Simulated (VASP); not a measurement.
Wanted: the native input for a VASP 6.6.1 run.

```
Task                   : single point
Functional             : PBE
Potentials or basis    : VASP PAW PBE potentials, release 64 (Si, Ge_d, O)
Cutoff                 : 600 eV
k mesh                 : 4 × 4 × 2
Occupations            : gaussian, width 0.1 eV
Spin                   : no spin polarisation
Dipole correction      : no
Further INCAR settings : ALGO = Normal; EDIFF = 1e-06; NBANDS = 59
```

The structure of SiGe3O8 lies in POSCAR:

```
SiGe3O8
1.0
    5.0725039789      0.0000000000      0.0000000000
    0.0000000000      5.0725039789      0.0000000000
    0.0000000000      0.0000000000      7.5874894772
Si Ge O
1 3 8
Direct
    0.5000000000      0.5000000000      0.0000000000
    0.5000000000      0.0000000000      0.7572282029
    1.0000000000      0.5000000000      0.2427717971
    1.0000000000      0.0000000000      0.5000000000
    0.2489453610      0.8531292183      0.6294195606
    0.7392534132      0.3695423248      0.1165088220
    0.8531292183      0.7510546390      0.3705804394
    0.3695423248      0.2607465868      0.8834911780
    0.1468707817      0.2489453610      0.3705804394
    0.6304576752      0.7392534132      0.8834911780
    0.7510546390      0.1468707817      0.6294195606
    0.2607465868      0.6304576752      0.1165088220
```

One way to write it, as run:

INCAR

```
SYSTEM = SiGe3O8
PREC = Accurate ; ENCUT = 600
EDIFF = 1E-6 ; ISMEAR = 0
SIGMA = 0.1 ; LREAL = .FALSE.
LASPH = .TRUE. ; NELM = 120
ALGO = Normal ; ISIF = 2
LWAVE = .FALSE. ; LCHARG = .TRUE.
GGA = PE ; LELF = .TRUE.
LVHAR = .TRUE. ; NBANDS = 59
GGA_COMPAT = .FALSE.
```

KPOINTS

```
regular mesh
0
G
  4 4 2
  0 0 0
```

Potentials or basis: VASP PAW PBE potentials, release 64 (Si, Ge_d, O).

Run with:

```bash
$ cat potpaw_PBE.64/Si/POTCAR potpaw_PBE.64/Ge_d/POTCAR potpaw_PBE.64/O/POTCAR > POTCAR
$ mpirun -np 1 vasp_std > vasp.out
```

It gave:

* Pressure: -0.3 GPa
* Largest force: 0.065 eV/Å
* Band gap on the k mesh: 3.94 eV (least direct gap 3.98 eV)

Wall time 4.2 min on 1 thread of Oxide Virtual Turin-like Processor (shared host), peak memory 0.36 GiB.
